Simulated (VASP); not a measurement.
**GaP: single point with PBE**

GaP:

```xyz
8
Lattice="5.5051 0.0000 0.0000 0.0000 -5.5051 0.0000 0.0000 0.0000 -5.5051" Properties=species:S:1:pos:R:3 pbc="T T T"
Ga    0.0000    0.0000    0.0000
Ga    2.7525   -2.7525    0.0000
Ga    2.7525    0.0000   -2.7525
Ga    0.0000   -2.7525   -2.7525
P     4.0422   -4.0422   -4.0422
P     1.3763   -1.3763   -4.1288
P     1.3763   -4.1288   -1.3763
P     4.1288   -1.3763   -1.3763
```

This cell differs from its parent crystal: atom 5 (P) moved -0.150 Å towards its neighbour atom 1 (Ga) at 2.384 Å.

```json
{
  "Program": "VASP 6.6.1",
  "Task": "single point",
  "Functional": "PBE",
  "Potentials or basis": "VASP PAW PBE potentials, release 64 (Ga_d, P)",
  "Cutoff": "500 eV",
  "k mesh": "6 × 6 × 6",
  "Occupations": "gaussian, width 0.05 eV",
  "Spin": "no spin polarisation",
  "Dipole correction": "no",
  "Further INCAR settings": "ALGO = Normal; EDIFF = 1e-06; NBANDS = 46"
}
```

| Quantity | Value |
| --- | --- |
| Pressure | 0.1 GPa |
| Largest force | 1.374 eV/Å |
| Band gap on the k mesh | 1.36 eV |

Forces in eV/Å, atoms in the order of the input:
```
Ga  -0.365  0.365  0.365
Ga  -0.194  0.194 -0.129
Ga  -0.194 -0.129  0.194
Ga   0.129  0.194  0.194
P    0.793 -0.793 -0.793
P   -0.100  0.100 -0.030
P   -0.100 -0.030  0.100
P    0.030  0.100  0.100
```

Stress tensor (GPa, compression positive):
```
 0.13  0.43  0.43
 0.43  0.13 -0.43
 0.43 -0.43  0.13
```

Levels at points of the mesh, in eV from the valence-band top:
```csv
k point,band 33,band 34,band 35,band 36,band 37,band 38,band 39,band 40
"(0.00, 0.00, 0.00)",-2.59,-0.19,-0.19,0.00,1.45,1.51,1.57,1.57
"(0.50, 0.00, 0.00)",-1.84,-1.77,-1.70,-1.60,2.06,2.08,3.49,3.52
"(0.50, 0.50, 0.00)",-1.43,-1.28,-1.23,-1.15,2.89,2.94,2.98,3.07
"(0.50, 0.50, 0.50)",-1.20,-1.18,-1.18,-0.93,1.36,1.45,1.51,1.51
```

Run time: 120 s on 1 thread of AMD EPYC 9R45 (Zen 5), with other jobs on the host, peak memory 0.3 GiB.

Caveat: the cell differs from its parent crystal (atom 5 (P) moved -0.150 Å towards its neighbour atom 1 (Ga) at 2.384 Å); forces of over 1 eV/Å act on the atoms, so gaps and moduli don't describe the material at rest. A k mesh can miss the band edges.
